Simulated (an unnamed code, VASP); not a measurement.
**Al2Cu: VASP beside the unnamed code**

```
CELL_PARAMETERS angstrom
-2.03034 2.03034 2.85109
2.03034 -2.03034 2.85109
2.03034 2.03034 -2.85109
ATOMIC_POSITIONS crystal
Al 0.75000 0.25000 0.50000
Al 0.25000 0.75000 0.50000
Cu 0.50000 0.50000 0.00000
```

Alike in both runs: task relaxation of cell and atoms; functional PBE; k mesh 16 × 16 × 16; occupations gaussian, width 0.1 eV; no spin polarisation.

```csv
,VASP,unnamed code
version,VASP 6.6.1,unnamed code
potentials or method,"VASP PAW PBE potentials, release 64 (Al, Cu)","scalar-relativistic, plane waves, PAW"
plane-wave cutoff (eV),600,420
valence electrons in the cell,17,25
```

VASP gave:

```
gap on the k mesh at the Fermi level, each at its own relaxed structure (eV)  : none
relaxed volume (Å³/atom)                                                      : 16.15
relaxed length of the cell vector where the two differ most in proportion (Å) : 4.092
```

Q: What did the unnamed code give for the same quantities?

A: gap on the k mesh at the Fermi level, each at its own relaxed structure (eV): none; relaxed volume (Å³/atom): 16.12; relaxed length of the cell vector where the two differ most in proportion (Å): 4.089.

A gap of «none» marks a metal or a gap that the smearing closes. VASP's potentials hold 17 valence electrons a cell and the unnamed code's 25, so a difference there can come from the potentials and not from the codes.

How long it took:

- unnamed code: 49 s of wall time on 1 thread of an Intel Xeon 6975P-C (Granite Rapids), started by `dft run input.yaml --threads 1 --pin off --max-ram 2560MiB --backend cpu --events-out ev --progress --plain --runs-dir out`.

Each run was timed once on a shared host, so it is rough. The unnamed code's time covers its whole relaxation, of 6 steps. The unnamed code was a development build.
